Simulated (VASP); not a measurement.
Set up this calculation in VASP 6.6.1, as the native input.

- Task: relaxation of the atoms
- Functional: revPBE
- Dispersion: D3(BJ)
- Potentials or basis: VASP PAW PBE potentials, release 64 (Al, N, Si, Mo_sv)
- Cutoff: 520 eV
- k mesh: 10 × 10 × 1
- Occupations: methfessel-paxton, width 0.1 eV
- Spin: no spin polarisation
- Dipole correction: yes
- Atoms held fixed (from 0): [0]
- Further INCAR settings: ALGO = Normal; EDIFF = 1e-07; NELMDL = -8; IBRION = 2; EDIFFG = -0.08; NSW = 80

The structure of Al3Si2MoN4 (an interface model) (d.s) lies in POSCAR:

```
Al3Si2MoN4
1.0
    2.8872599532      0.0000000000      0.0000000000
   -1.4436299766      2.5004404420      0.0000000000
    0.0000000000      0.0000000000     28.4607608639
Al N Si Mo
3 4 2 1
Selective dynamics
Direct
    0.0000000000      0.0000000000      0.2459526656  F F F
    0.6666670000      0.3333330000      0.3260746032  T T T
    0.3333330000      0.6666670000      0.4061999930  T T T
    0.3333330000      0.6666670000      0.5080946688  T T T
    1.0000000000      0.0000000000      0.5871508827  T T T
    1.0000000000      0.0000000000      0.6749911204  T T T
    0.3333330000      0.6666670000      0.7540473344  T T T
    1.0000000000      0.0000000000      0.5256627163  T T T
    1.0000000000      0.0000000000      0.7364792868  T T T
    0.6666660000      0.3333340000      0.6310710016  T T T
```

One way to write it, as run:

INCAR

```
PREC     = Accurate       # precision mode
ENCUT    = 520            # plane-wave cutoff, eV
EDIFF    = 1E-7           # SCF threshold, eV
ISMEAR   = 1              # smearing method
SIGMA    = 0.1            # smearing width, eV
LREAL    = False          # projectors in reciprocal space
LASPH    = True           # aspherical terms in the spheres
NELM     = 120            # most SCF steps
ALGO     = Normal         # electronic algorithm
ISIF     = 2              # what is computed and relaxed
LWAVE    = False          # write WAVECAR
LCHARG   = False          # write CHGCAR
LDIPOL   = True         
IDIPOL   = 3            
DIPOL    = 0.5 0.5 0.540
GGA      = RE             # functional
IVDW     = 12             # dispersion correction
IBRION   = 2              # ionic algorithm
NSW      = 80             # ionic steps
EDIFFG   = -0.08          # ionic threshold
GGA_COMPAT= False        
NELMIN   = 4            
NELMDL   = -8
```

KPOINTS

```
regular mesh
0
Gamma
  10 10 1
```

Potentials or basis: VASP PAW PBE potentials, release 64 (Al, N, Si, Mo_sv).

Command:

```sh
$ cat potpaw_PBE.64/Al/POTCAR potpaw_PBE.64/N/POTCAR potpaw_PBE.64/Si/POTCAR potpaw_PBE.64/Mo_sv/POTCAR > POTCAR
$ mpirun -np 1 vasp_std > vasp.out
```

It gave:

```
Energy gained by relaxing  : 1.3 meV/atom
Ionic steps                : 5
Dispersion energy per atom : -0.556 eV
```

Wall time 26 min on 1 thread of Intel Xeon 8259CL, on a shared host, peak memory 0.45 GiB.
